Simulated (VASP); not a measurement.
# GaSbAs2 (P-4m2) in VASP: further runs

The runs below take GaSbAs2 through single point, relaxation of cell and atoms, with PBEsol.

All numbers are computed with VASP 6.6.1; they aren't measurements. Logs are shortened: lines on timing, memory, paths and dates and some standing lists are left out, and cuts for length are marked.

### 1 The cell of the first run

It takes space group P-4m2 (No. 115, tetragonal). Conventional cell: a = 4.072 Å, b = 4.072 Å, c = 6.595 Å, α = 90.00°, β = 90.00°, γ = 90.00°. Within 3.3 Å of Ga (site symmetry -4m2) lie 4 As at 2.47 Å. Within 3.7 Å of Sb (site symmetry -4m2) lie 4 As at 2.78 Å. Within 3.3 Å of As (site symmetry 2mm) lie 2 Ga at 2.47 Å and 2 Sb at 2.78 Å.

### 2 Single point, PBEsol

Input file INCAR:

```
ALGO     = Normal         # electronic algorithm
EDIFF    = 1E-7           # SCF threshold, eV
ENCUT    = 520            # plane-wave cutoff, eV
GGA      = PS             # functional
ISIF     = 2              # what is computed and relaxed
ISMEAR   = 0              # smearing method
LASPH    = T              # aspherical terms in the spheres
LCHARG   = F              # write CHGCAR
LREAL    = F              # projectors in reciprocal space
LWAVE    = F              # write WAVECAR
NBANDS   = 22             # bands
NELM     = 60             # most SCF steps
PREC     = Accurate       # precision mode
SIGMA    = 0.1            # smearing width, eV
```

Input file KPOINTS:

```
k-points
0
Gamma
  6 6 4
```

Input file POSCAR:

```
GaSbAs2
1.0
    4.0715380709      0.0000000000      0.0000000000
    0.0000000000      4.0715380709      0.0000000000
    0.0000000000      0.0000000000      6.5954913524
Ga Sb As
1 1 2
Direct
    0.5000000000      0.5000000000      0.0000000000
    0.0000000000      0.0000000000      0.5000000000
    0.5000000000      0.0000000000      0.7867127869
    0.0000000000      0.5000000000      0.2132872131
```

Potentials or basis: VASP PAW PBE potentials, release 64 (Ga_d, Sb, As).

Started as:

```
> cat potpaw_PBE.64/Ga_d/POTCAR potpaw_PBE.64/Sb/POTCAR potpaw_PBE.64/As/POTCAR > POTCAR
> mpirun -np 1 vasp_std > vasp.out
```

OUTCAR:

```text
EDIFF = 1E-7
   ENCUT = 520
   GGA = PS
   ISIF = 2
   ISMEAR = 0
   LASPH = T
   LREAL = F
   NELM = 60
   PREC = Accurate

 ion  position               nearest neighbor table
   1  0.500  0.500  0.000-   3 2.47   4 2.47   3 2.47   4 2.47
   2  0.000  0.000  0.500-   3 2.78   4 2.78   4 2.78   3 2.78
   3  0.500  0.000  0.787-   1 2.47   1 2.47   2 2.78   2 2.78
   4  0.000  0.500  0.213-   1 2.47   1 2.47   2 2.78   2 2.78

  LATTYP: Found a simple tetragonal cell.
 ALAT       =     4.0715380709
 C/A-ratio  =     1.6199016778

  Lattice vectors:

 A1 = (   4.0715380709,   0.0000000000,   0.0000000000)
 A2 = (   0.0000000000,   4.0715380709,   0.0000000000)
 A3 = (   0.0000000000,   0.0000000000,   6.5954913524)

Analysis of symmetry for initial positions (statically):
=====================================================================
 Subroutine PRICEL returns:
 Original cell was already a primitive cell.

 Routine SETGRP: Setting up the symmetry group for a
 simple tetragonal supercell.

 Subroutine GETGRP returns: Found  8 space group operations
 (whereof  8 operations were pure point group operations)
 out of a pool of 16 trial point group operations.

The static configuration has the point symmetry D_2d.

Analysis of symmetry for dynamics (positions and initial velocities):
=====================================================================
 Subroutine PRICEL returns:
 Original cell was already a primitive cell.

 Routine SETGRP: Setting up the symmetry group for a
 simple tetragonal supercell.

 Subroutine GETGRP returns: Found  8 space group operations
 (whereof  8 operations were pure point group operations)
 out of a pool of 16 trial point group operations.

The dynamic configuration has the point symmetry D_2d.

 Subroutine INISYM returns: Found  8 space group operations
 (whereof  8 operations are pure point group operations),
 and found     1 'primitive' translations

----------------------------------------------------------------------------------------

                                     Primitive cell

  volume of cell :     109.3362

  direct lattice vectors                    reciprocal lattice vectors
     4.071538071  0.000000000  0.000000000     0.245607430  0.000000000  0.000000000
     0.000000000  4.071538071  0.000000000     0.000000000  0.245607430  0.000000000
[... 82 lines left out ...]
   ICHARG =      2    charge: 1-file 2-atom 10-const
   ISPIN  =      1    spin polarized calculation?
   LNONCOLLINEAR =      F non collinear calculations
   LSORBIT =      F    spin-orbit coupling
   LASPH  =      T    aspherical Exc in radial PAW
   ENCUT  =  520.0 eV  38.22 Ry    6.18 a.u.   7.57  7.57 12.26*2*pi/ulx,y,z
   NELM   =     60;   NELMIN=  2; NELMDL= -5     # of ELM steps
   EDIFF  = 0.1E-06   stopping-criterion for ELM
   LREAL  =      F    real-space projection
   EDIFFG = 0.1E-05   stopping-criterion for IOM
   NSW    =      0    number of steps for IOM
   IBRION =     -1    ionic relax: 0-MD 1-quasi-New 2-CG
   NFREE  =      0    steps in history (QN), initial steepest desc. (CG)
   ISIF   =      2    stress and relaxation
   ISYM   =      2    0-nonsym 1-usesym 2-fastsym
   POTIM  = 0.5000    time-step for ionic-motion
   TEBEG  =    0.0;   TEEND  =   0.0 temperature during run
   PSTRESS=    0.0 pullay stress
   NELECT =      28.0000    total number of electrons
   NUPDOWN=      -1.0000    fix difference up-down
   EMIN   =  10.00;   EMAX   =-10.00  energy-range for DOS
   EFERMI =   0.00;   METHOD = LEGACY
   ISMEAR =     0;   SIGMA  =   0.10  broadening in eV -4-tet -1-fermi 0-gaus
   EFERMI_NEDOS =   21; number of points for ismear=-14 and -15
   IALGO  =     38    algorithm
   IMIX   =      4    mixing-type and parameters
     AMIX     =   0.40;   BMIX     =  1.00
     AMIX_MAG =   1.60;   BMIX_MAG =  1.00
  volume/ion in A,a.u.               =      27.33       184.46
  Fermi-wavevector in a.u.,A,eV,Ry     =   1.039616  1.964589 14.705185  1.080801
  Thomas-Fermi vector in A             =   2.174154
   LORBIT       =      0    0 simple, 1 ext, 2 COOP (PROOUT), +10 PAW based schemes
   GGA     = PS    functional components
   LHFCALC =     F    Hartree Fock is set to
   AEXX    =    0.0000 exact exchange contribution
   IVDW    =     0    specifies the selected vdW correction
   LEPSILON=     F    determine dielectric tensor
   LRPA    =     F    only Hartree local field effects (RPA)
 non-spin polarized calculation
 Gauss-broadening in eV      SIGMA  =   0.10
  energy-cutoff  :      520.00
  volume of cell :      109.34
 maximum number of plane-waves:      2975
   NGX = 15   NGY = 15   NGZ = 25

 number of electron      28.0000007 magnetization

 Free energy of the ion-electron system (eV)
  ---------------------------------------------------
  ext. energy  EPLUGINS =         0.00000000
  ---------------------------------------------------
  free energy    TOTEN  =       -17.57069996 eV

  energy without entropy =      -17.55551067  energy(sigma->0) =      -17.56310532

 E-fermi :   4.4235     XC(G=0):  -9.2182

 val. band max:        4.4203073384   @ k =   0.5000   0.3333   0.0000
 cond. band min:       4.4363597237   @ k =   0.3333   0.1667   0.0000
 fundamental gap:      0.0160523853
 Fermi energy:         4.4234573467

 k-point     1 :       0.0000    0.0000    0.0000
  band No.  band energies     occupation
      1     -10.9266      2.00000
      2     -10.8594      2.00000
      3     -10.8594      2.00000
      4     -10.8250      2.00000
      5     -10.7864      2.00000
      6      -8.7895      2.00000
[... 589 lines left out ...]
     21      10.6485      0.00000
     22      11.6515      0.00000

 [... further k-points ...]
[... 5 lines left out ...]
  --------------------------------------------------------------------------------------
  -------------------------------------------------------------------------------------
  Total        0.0705970      0.0705970      0.2448653      0.0000000      0.0000000      0.0000000
  in kB        1.0345051      1.0345051      3.5881751      0.0000000      0.0000000      0.0000000
  external PRESSURE =       1.8857284 kB  Pullay stress =       0.0000000 kB

 VOLUME and BASIS-vectors are now :
 -----------------------------------------------------------------------------
  energy-cutoff  :      520.00
  volume of cell :      109.34
      direct lattice vectors                 reciprocal lattice vectors
     4.071538071  0.000000000  0.000000000     0.245607430  0.000000000  0.000000000
     0.000000000  4.071538071  0.000000000     0.000000000  0.245607430  0.000000000
     0.000000000  0.000000000  6.595491352     0.000000000  0.000000000  0.151618727

 POSITION                                       TOTAL-FORCE (eV/Angst)
 -----------------------------------------------------------------------------------
      2.03577      2.03577      0.00000         0.000000      0.000000      0.000000
      0.00000      0.00000      3.29775         0.000000      0.000000      0.000000
      2.03577      0.00000      5.18876        -0.000000      0.000000      0.003178
      0.00000      2.03577      1.40673         0.000000      0.000000     -0.003178
 -----------------------------------------------------------------------------------
    total drift:                                0.000000      0.000000      0.000000

  FREE ENERGIE OF THE ION-ELECTRON SYSTEM (eV)
  ---------------------------------------------------
  free  energy   TOTEN  =       -17.5706999599 eV

  energy  without entropy=      -17.5555106727  energy(sigma->0) =      -17.56310532
```

OSZICAR:

```text
N       E                     dE             d eps       ncg     rms          rms(c)
DAV:   1     0.176057626755E+03    0.17606E+03   -0.11806E+04  1338   0.136E+03
DAV:   2     0.213008543023E+01   -0.17393E+03   -0.16544E+03  1434   0.336E+02
DAV:   3    -0.173346424538E+02   -0.19465E+02   -0.19006E+02  1638   0.914E+01
DAV:   4    -0.179763358471E+02   -0.64169E+00   -0.63819E+00  1550   0.179E+01
DAV:   5    -0.179906019430E+02   -0.14266E-01   -0.14257E-01  1658   0.248E+00    0.434E+00
DAV:   6    -0.175991683596E+02    0.39143E+00   -0.10983E+00  1810   0.657E+00    0.268E+00
DAV:   7    -0.175795850073E+02    0.19583E-01   -0.14689E-01  1566   0.197E+00    0.107E+00
DAV:   8    -0.175711168404E+02    0.84682E-02   -0.12648E-02  1688   0.686E-01    0.285E-01
DAV:   9    -0.175705897851E+02    0.52706E-03   -0.31267E-03  1740   0.319E-01    0.700E-02
DAV:  10    -0.175706468290E+02   -0.57044E-04   -0.19860E-04  1570   0.950E-02    0.379E-02
DAV:  11    -0.175706987069E+02   -0.51878E-04   -0.72676E-05  1600   0.411E-02    0.500E-03
DAV:  12    -0.175706992611E+02   -0.55419E-06   -0.56696E-06  1650   0.131E-02    0.512E-03
DAV:  13    -0.175706997623E+02   -0.50123E-06   -0.12784E-06  1598   0.660E-03    0.193E-03
DAV:  14    -0.175706999046E+02   -0.14231E-06   -0.71799E-08  1100   0.241E-03    0.690E-04
DAV:  15    -0.175706999599E+02   -0.55276E-07   -0.27598E-08   996   0.965E-04
   1 F= -.17570700E+02 E0= -.17563105E+02  d E =-.151893E-01
```

It took 38 s on 1 thread of Intel Xeon 6975P-C (Granite Rapids), shared host; peak memory 0.24 GiB.

What came out:

| Quantity | Value |
| --- | --- |
| Free energy | -17.5707 eV |
| Pressure | 0.2 GPa |
| Largest force | 0.003 eV/Å |
| Band gap on the k mesh | zero (bands 14 and 15 overlap by 1.37 eV) |

Forces in eV/Å, atoms in the order of the input:
```
Ga   0.000  0.000  0.000
Sb   0.000  0.000  0.000
As   0.000  0.000  0.003
As   0.000  0.000 -0.003
```

Levels at points of the mesh, in eV from the Fermi level:
```tsv
k point	band 10	band 11	band 12	band 13	band 14	band 15	band 16	band 17	band 18	band 19
(0.00, 0.00, 0.00)	-3.18	-2.91	-2.37	-1.06	-1.06	0.70	0.92	1.16	1.16	2.03
(0.50, 0.00, 0.00)	-4.86	-4.47	-2.01	-1.87	0.27	1.43	1.80	1.95	2.21	4.19
(0.50, 0.50, 0.00)	-4.19	-4.02	-4.02	-3.48	-1.44	-0.55	-0.55	0.89	5.01	6.17
(0.00, 0.00, 0.50)	-2.48	-2.48	-2.39	-2.39	0.21	0.45	1.36	1.63	2.69	2.69
(0.50, 0.00, 0.50)	-3.30	-2.79	-2.14	-1.97	-1.85	-1.03	1.90	2.47	2.49	4.05
(0.50, 0.50, 0.50)	-4.68	-4.36	-4.36	-3.80	0.34	1.11	1.11	2.34	2.86	3.03
```

Caveat: the PAW data sets were made with another functional, which shifts forces and pressure a little; spin-orbit coupling is left out, which moves the levels of the heavy elements.

[end of part 1 of 2]

The gap in the log of VASP goes by the Fermi energy; the results here count the filled bands.